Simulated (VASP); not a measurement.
# Ge21H20 in VASP: single point with PBEsol

Aim: the single point of Ge21H20 with PBEsol.

Program: VASP 6.6.1. These are calculated values, not measurements. Logs are shortened: lines on timing, memory, paths and dates and some standing lists are left out, and cuts for length are marked.

**1. The cell of the first run**

The cell holds a wire or tube with vacuum around it, 41 atoms: a = 20.600 Å, b = 20.600 Å, c = 5.676 Å, α = 90.00°, β = 90.00°, γ = 90.00°.

**2. Single point, PBEsol**

The input, INCAR:

```
SYSTEM = Ge21H20
PREC = Accurate
ENCUT = 520
EDIFF = 1E-7
ISMEAR = -1
SIGMA = 0.05
LREAL = Auto
LASPH = .True.
NELM = 100
ALGO = Normal
ISIF = 2
LWAVE = .False.
LCHARG = .False.
GGA = PS
NBANDS = 183
KPAR = 2
```

The input, KPOINTS:

```
regular mesh
0
Gamma
  1 1 6
  0 0 0
```

The input, POSCAR:

```
Ge21H20
1.0
   20.6000000000      0.0000000000      0.0000000000
    0.0000000000     20.6000000000      0.0000000000
    0.0000000000      0.0000000000      5.6755920000
Ge H
21 20
Direct
    0.4999030000      0.5001660000      0.9999080000
    0.2963300000      0.5730580000      0.2667120000
    0.5726610000      0.2965500000      0.2666510000
    0.5680040000      0.5682460000      0.2489700000
    0.3637090000      0.3639850000      0.9984420000
    0.3637160000      0.6362540000      0.0017580000
    0.6359340000      0.3638690000      0.0017370000
    0.6360920000      0.6362030000      0.9978670000
    0.4318350000      0.4320500000      0.2489220000
    0.4267450000      0.7036360000      0.2672890000
    0.7033630000      0.4270560000      0.2665320000
    0.3632470000      0.5001330000      0.4998930000
    0.6365700000      0.5000710000      0.4997280000
    0.4267910000      0.2966330000      0.7330360000
    0.4318110000      0.5682710000      0.7508240000
    0.7034520000      0.5730930000      0.7325690000
    0.4998580000      0.3634910000      0.5001840000
    0.4999390000      0.6368830000      0.4999100000
    0.2963910000      0.4272180000      0.7333480000
    0.5679970000      0.4320460000      0.7509710000
    0.5729030000      0.7037140000      0.7332390000
    0.2431280000      0.5349110000      0.1348220000
    0.2622750000      0.6206060000      0.4377040000
    0.5342970000      0.2436250000      0.1341480000
    0.6201410000      0.2621540000      0.4369840000
    0.3201500000      0.3204270000      0.1554760000
    0.3201230000      0.6799410000      0.8453090000
    0.6794840000      0.3202810000      0.8448010000
    0.6797200000      0.6797870000      0.1545330000
    0.3791390000      0.7372220000      0.4393540000
    0.4645000000      0.7571660000      0.1356780000
    0.7374130000      0.3796450000      0.4380810000
    0.7565910000      0.4651080000      0.1344180000
    0.3792870000      0.2626860000      0.5615690000
    0.4648790000      0.2433250000      0.8645600000
    0.7568620000      0.5351370000      0.8640870000
    0.7372540000      0.6207320000      0.5611920000
    0.2621880000      0.3797100000      0.5625950000
    0.2433000000      0.4654140000      0.8656060000
    0.5348050000      0.7568460000      0.8657280000
    0.6203370000      0.7378500000      0.5620090000
```

Potentials or basis: VASP PAW PBE potentials, release 64 (Ge_d, H).

On the command line:

```bash
$ cat potpaw_PBE.64/Ge_d/POTCAR potpaw_PBE.64/H/POTCAR > POTCAR
$ mpirun -np 4 vasp_std > vasp.out
```

OUTCAR:

```text
SYSTEM = Ge21H20
   PREC = Accurate
   ENCUT = 520
   EDIFF = 1E-7
   ISMEAR = -1
   LREAL = Auto
   LASPH = .True.
   NELM = 100
   ISIF = 2
   GGA = PS

 ion  position               nearest neighbor table
   1  0.500  0.500  1.000-   9 2.44  20 2.44   4 2.44  15 2.44
   2  0.296  0.573  0.267-  22 1.54  23 1.55   6 2.43  12 2.43
   3  0.573  0.297  0.267-  24 1.54  25 1.55   7 2.43  17 2.43
   4  0.568  0.568  0.249-   1 2.44   8 2.44  13 2.45  18 2.45
   5  0.364  0.364  0.998-  26 1.55  14 2.43  19 2.43   9 2.44
   6  0.364  0.636  0.002-  27 1.55   2 2.43  10 2.43  15 2.44
[... 13 lines left out ...]
  20  0.568  0.432  0.751-   1 2.44   7 2.44  17 2.45  13 2.45
  21  0.573  0.704  0.733-  40 1.54  41 1.55   8 2.43  18 2.43
  22  0.243  0.535  0.135-   2 1.54
  23  0.262  0.621  0.438-   2 1.55
  24  0.534  0.244  0.134-   3 1.54
  25  0.620  0.262  0.437-   3 1.55
  26  0.320  0.320  0.155-   5 1.55
  27  0.320  0.680  0.845-   6 1.55
[... 12 lines left out ...]
  40  0.535  0.757  0.866-  21 1.54
  41  0.620  0.738  0.562-  21 1.55

  LATTYP: Found a simple tetragonal cell.
 ALAT       =    20.6000000000
 C/A-ratio  =     0.2755141748

  Lattice vectors:

 A1 = (  20.6000000000,   0.0000000000,   0.0000000000)
 A2 = (   0.0000000000,  20.6000000000,   0.0000000000)
 A3 = (   0.0000000000,   0.0000000000,   5.6755920000)

Analysis of symmetry for initial positions (statically):
=====================================================================
 Subroutine PRICEL returns:
 Original cell was already a primitive cell.

 Routine SETGRP: Setting up the symmetry group for a
 simple tetragonal supercell.

 Subroutine GETGRP returns: Found  1 space group operations
 (whereof  1 operations were pure point group operations)
 out of a pool of 16 trial point group operations.

The static configuration has the point symmetry C_1 .

Analysis of symmetry for dynamics (positions and initial velocities):
=====================================================================
 Subroutine PRICEL returns:
 Original cell was already a primitive cell.

 Routine SETGRP: Setting up the symmetry group for a
 simple tetragonal supercell.

 Subroutine GETGRP returns: Found  1 space group operations
 (whereof  1 operations were pure point group operations)
 out of a pool of 16 trial point group operations.

The dynamic configuration has the point symmetry C_1 .

 Subroutine INISYM returns: Found  1 space group operations
 (whereof  1 operations are pure point group operations),
 and found     1 'primitive' translations

----------------------------------------------------------------------------------------

                                     Primitive cell

  volume of cell :    2408.4942

  direct lattice vectors                    reciprocal lattice vectors
    20.600000000  0.000000000  0.000000000     0.048543689  0.000000000  0.000000000
     0.000000000 20.600000000  0.000000000     0.000000000  0.048543689  0.000000000
     0.000000000  0.000000000  5.675592000     0.000000000  0.000000000  0.176193074

  length of vectors
    20.600000000 20.600000000  5.675592000     0.048543689  0.048543689  0.176193074

  position of ions in fractional coordinates (direct lattice)
     0.499903000  0.500166000  0.999908000
     0.296330000  0.573058000  0.266712000
     0.572661000  0.296550000  0.266651000
     0.568004000  0.568246000  0.248970000
     0.363709000  0.363985000  0.998442000
     0.363716000  0.636254000  0.001758000
[... 33 lines left out ...]
     0.534805000  0.756846000  0.865728000
     0.620337000  0.737850000  0.562009000

  ion indices of the primitive-cell ions
   primitive index   ion index
                 1           1
                 2           2
                 3           3
                 4           4
                 5           5
                 6           6
[... 33 lines left out ...]
                40          40
                41          41

----------------------------------------------------------------------------------------

 KPOINTS: regular mesh

Automatic generation of k-mesh.
 Grid dimensions read from file:
 generate k-points for:    1    1    6

 Generating k-lattice:

  Cartesian coordinates                     Fractional coordinates (reciprocal lattice)
     0.048543689  0.000000000  0.000000000     1.000000000  0.000000000  0.000000000
     0.000000000  0.048543689  0.000000000     0.000000000  1.000000000  0.000000000
     0.000000000  0.000000000  0.029365512     0.000000000  0.000000000  0.166666667

  Length of vectors
     0.048543689  0.048543689  0.029365512

  Shift w.r.t. Gamma in fractional coordinates (k-lattice)
     0.000000000  0.000000000  0.000000000

 Subroutine IBZKPT returns following result:
 ===========================================

 Found      4 irreducible k-points:

 Following reciprocal coordinates:
            Coordinates               Weight
  0.000000  0.000000  0.000000      1.000000
  0.000000  0.000000  0.166667      2.000000
  0.000000  0.000000  0.333333      2.000000
  0.000000  0.000000  0.500000      1.000000
   k-points           NKPTS =      4   k-points in BZ     NKDIM =      4   number of bands    NBANDS=    184
   number of dos      NEDOS =    301   number of ions     NIONS =     41
   total plane-waves  NPLWV = ******
   dimension x,y,z NGX =   160 NGY =  160 NGZ =   42
   dimension x,y,z NGXF=   320 NGYF=  320 NGZF=   84
   ions per type =              21  20
   NGX,Y,Z   is equivalent  to a cutoff of  12.91, 12.91, 12.30 a.u.
   NGXF,Y,Z  is equivalent  to a cutoff of  25.82, 25.82, 24.60 a.u.
 SYSTEM =  Ge21H20
   PREC   = accura    normal or accurate (medium, high low for compatibility)
   ISTART =      0    job   : 0-new  1-cont  2-samecut
   ICHARG =      2    charge: 1-file 2-atom 10-const
   ISPIN  =      1    spin polarized calculation?
   LNONCOLLINEAR =      F non collinear calculations
   LSORBIT =      F    spin-orbit coupling
   LASPH  =      T    aspherical Exc in radial PAW
   ENCUT  =  520.0 eV  38.22 Ry    6.18 a.u.  38.30 38.30 10.55*2*pi/ulx,y,z
   NELM   =    100;   NELMIN=  2; NELMDL= -5     # of ELM steps
   EDIFF  = 0.1E-06   stopping-criterion for ELM
   LREAL  =      T    real-space projection
   EDIFFG = 0.1E-05   stopping-criterion for IOM
   NSW    =      0    number of steps for IOM
   IBRION =     -1    ionic relax: 0-MD 1-quasi-New 2-CG
   NFREE  =      0    steps in history (QN), initial steepest desc. (CG)
   ISIF   =      2    stress and relaxation
   ISYM   =      2    0-nonsym 1-usesym 2-fastsym
   POTIM  = 0.5000    time-step for ionic-motion
   TEBEG  =    0.0;   TEEND  =   0.0 temperature during run
   PSTRESS=    0.0 pullay stress
   NELECT =     314.0000    total number of electrons
   NUPDOWN=      -1.0000    fix difference up-down
   EMIN   =  10.00;   EMAX   =-10.00  energy-range for DOS
   EFERMI =   0.00;   METHOD = LEGACY
   ISMEAR =    -1;   SIGMA  =   0.05  broadening in eV -4-tet -1-fermi 0-gaus
   EFERMI_NEDOS =   21; number of points for ismear=-14 and -15
   IALGO  =     38    algorithm
   IMIX   =      4    mixing-type and parameters
     AMIX     =   0.40;   BMIX     =  1.00
     AMIX_MAG =   1.60;   BMIX_MAG =  1.00
  volume/ion in A,a.u.               =      58.74       396.42
  Fermi-wavevector in a.u.,A,eV,Ry     =   0.830111  1.568682  9.375561  0.689084
  Thomas-Fermi vector in A             =   1.942773
   LORBIT       =      0    0 simple, 1 ext, 2 COOP (PROOUT), +10 PAW based schemes
   GGA     = PS    functional components
   LHFCALC =     F    Hartree Fock is set to
   AEXX    =    0.0000 exact exchange contribution
   IVDW    =     0    specifies the selected vdW correction
   LEPSILON=     F    determine dielectric tensor
   LRPA    =     F    only Hartree local field effects (RPA)
 non-spin polarized calculation
  energy-cutoff  :      520.00
  volume of cell :     2408.49
 maximum number of plane-waves:     64953
 NGX is ok and might be reduce to   160

 number of electron     313.9999997 magnetization

 Free energy of the ion-electron system (eV)
  ---------------------------------------------------
  ext. energy  EPLUGINS =         0.00000000
  ---------------------------------------------------
  free energy    TOTEN  =      -164.54109246 eV

  energy without entropy =     -164.54109246  energy(sigma->0) =     -164.54109246

 E-fermi :  -2.3165     XC(G=0):  -2.9609

 val. band max:       -3.5127117792   @ k =   0.0000   0.0000   0.0000
 cond. band min:      -0.7897438944   @ k =   0.0000   0.0000   0.5000
 fundamental gap:      2.7229678848
 Fermi energy:        -2.3165136884

 k-point     1 :       0.0000    0.0000    0.0000
  band No.  band energies     occupation
      1     -27.0229      2.00000
      2     -27.0228      2.00000
      3     -27.0163      2.00000
      4     -27.0089      2.00000
      5     -27.0038      2.00000
      6     -26.9966      2.00000
[... 161 lines left out ...]
    168       0.1639      0.00000
    169       0.3338      0.00000

 k-point     2 :       0.0000    0.0000    0.1667
  band No.  band energies     occupation
      1     -27.0218      2.00000
      2     -27.0217      2.00000
      3     -27.0167      2.00000
      4     -27.0116      2.00000
      5     -27.0019      2.00000
      6     -26.9938      2.00000
[... 161 lines left out ...]
    168       0.2800      0.00000
    169       0.4752      0.00000

 k-point     3 :       0.0000    0.0000    0.3333
  band No.  band energies     occupation
      1     -27.0194      2.00000
      2     -27.0194      2.00000
      3     -27.0171      2.00000
      4     -27.0144      2.00000
      5     -26.9976      2.00000
      6     -26.9958      2.00000
[... 161 lines left out ...]
    168       0.5724      0.00000
    169       0.5731      0.00000

 k-point     4 :       0.0000    0.0000    0.5000
  band No.  band energies     occupation
      1     -27.0181      2.00000
      2     -27.0181      2.00000
      3     -27.0171      2.00000
      4     -27.0153      2.00000
      5     -26.9964      2.00000
      6     -26.9963      2.00000
[... 161 lines left out ...]
    168       0.7841      0.00000
    169       0.7848      0.00000
 [bands above 169 left out]

------------------------ aborting loop because EDIFF is reached ----------------------------------------

  FORCE on cell =-STRESS in cart. coord.  units (eV):
  Direction    XX          YY          ZZ          XY          YZ          ZX
  --------------------------------------------------------------------------------------
  -------------------------------------------------------------------------------------
  Total       -0.7323266     -0.7508230     -0.6956770     -0.0018411      0.0278707      0.0316243
  in kB       -0.4871579     -0.4994621     -0.4627779     -0.0012247      0.0185402      0.0210371
  external PRESSURE =      -0.4831327 kB  Pullay stress =       0.0000000 kB

 VOLUME and BASIS-vectors are now :
 -----------------------------------------------------------------------------
  energy-cutoff  :      520.00
  volume of cell :     2408.49
      direct lattice vectors                 reciprocal lattice vectors
    20.600000000  0.000000000  0.000000000     0.048543689  0.000000000  0.000000000
     0.000000000 20.600000000  0.000000000     0.000000000  0.048543689  0.000000000
     0.000000000  0.000000000  5.675592000     0.000000000  0.000000000  0.176193074

 POSITION                                       TOTAL-FORCE (eV/Angst)
 -----------------------------------------------------------------------------------
     10.29800     10.30342      5.67507        -0.000803      0.000987     -0.000579
      6.10440     11.80499      1.51375        -0.038966      0.010563      0.008193
     11.79682      6.10893      1.51340         0.010765     -0.040279      0.005218
     11.70088     11.70587      1.41305         0.019732      0.019809     -0.001930
      7.49241      7.49809      5.66675        -0.005168     -0.004004     -0.006936
      7.49255     13.10683      0.00998        -0.007392      0.008592      0.005581
[... 33 lines left out ...]
     11.01698     15.59103      4.91352         0.016509     -0.016052     -0.016412
     12.77894     15.19971      3.18973        -0.021993     -0.024331      0.020832
 -----------------------------------------------------------------------------------
    total drift:                               -0.001955     -0.000724     -0.000319

  FREE ENERGIE OF THE ION-ELECTRON SYSTEM (eV)
  ---------------------------------------------------
  free  energy   TOTEN  =      -164.5410924648 eV

  energy  without entropy=     -164.5410924647  energy(sigma->0) =     -164.54109246
```

It took 20 min on 4 MPI ranks of Intel Xeon Platinum 8488C (Sapphire Rapids), shared host; peak memory 1.4 GiB.

Results:

```yaml
Free_energy: -164.5411 eV
Largest_force: 0.045 eV/Å
Band_gap_on_the_k_mesh: 2.72 eV (least direct gap 2.76 eV)
```

Forces in eV/Å, atoms in the order of the input:
```
Ge  -0.001  0.001 -0.001
Ge  -0.039  0.011  0.008
Ge   0.011 -0.040  0.005
Ge   0.020  0.020 -0.002
Ge  -0.005 -0.004 -0.007
Ge  -0.007  0.009  0.006
Ge   0.006 -0.003  0.005
Ge   0.006  0.009 -0.003
Ge  -0.021 -0.020  0.001
Ge  -0.012  0.037  0.008
Ge   0.043 -0.012  0.011
Ge   0.007  0.000  0.001
Ge  -0.008  0.002  0.000
Ge  -0.009 -0.041 -0.010
Ge  -0.017  0.020 -0.001
Ge   0.041  0.013 -0.008
Ge   0.000  0.006  0.000
Ge   0.000 -0.010  0.000
Ge  -0.041 -0.013 -0.005
Ge   0.019 -0.020  0.002
Ge   0.009  0.037 -0.007
H    0.015  0.018  0.016
H    0.024 -0.022 -0.017
H    0.018  0.012  0.016
H   -0.023  0.025 -0.016
H    0.017  0.018 -0.018
H    0.018 -0.020  0.015
H   -0.017  0.016  0.017
H   -0.016 -0.017 -0.015
H    0.023 -0.022 -0.022
H   -0.015 -0.014  0.017
H   -0.024  0.021 -0.021
H   -0.015 -0.016  0.015
H    0.021  0.025  0.019
H   -0.017  0.014 -0.015
H   -0.016  0.017 -0.015
H   -0.024 -0.024  0.019
H    0.025  0.022  0.017
H    0.013 -0.016 -0.016
H    0.017 -0.016 -0.016
H   -0.022 -0.024  0.021
```

Levels at points of the mesh, in eV from the valence-band top:
```
           k point  band 154  band 155  band 156  band 157  band 158  band 159  band 160  band 161
(0.00, 0.00, 0.00)     -0.36     -0.06     -0.06      0.00      2.76      2.89      2.96      2.96
(0.00, 0.00, 0.50)     -0.61     -0.56     -0.51     -0.51      2.72      2.73      2.91      2.92
```

Caveat: the PAW data sets were made with another functional, which shifts forces and pressure a little.
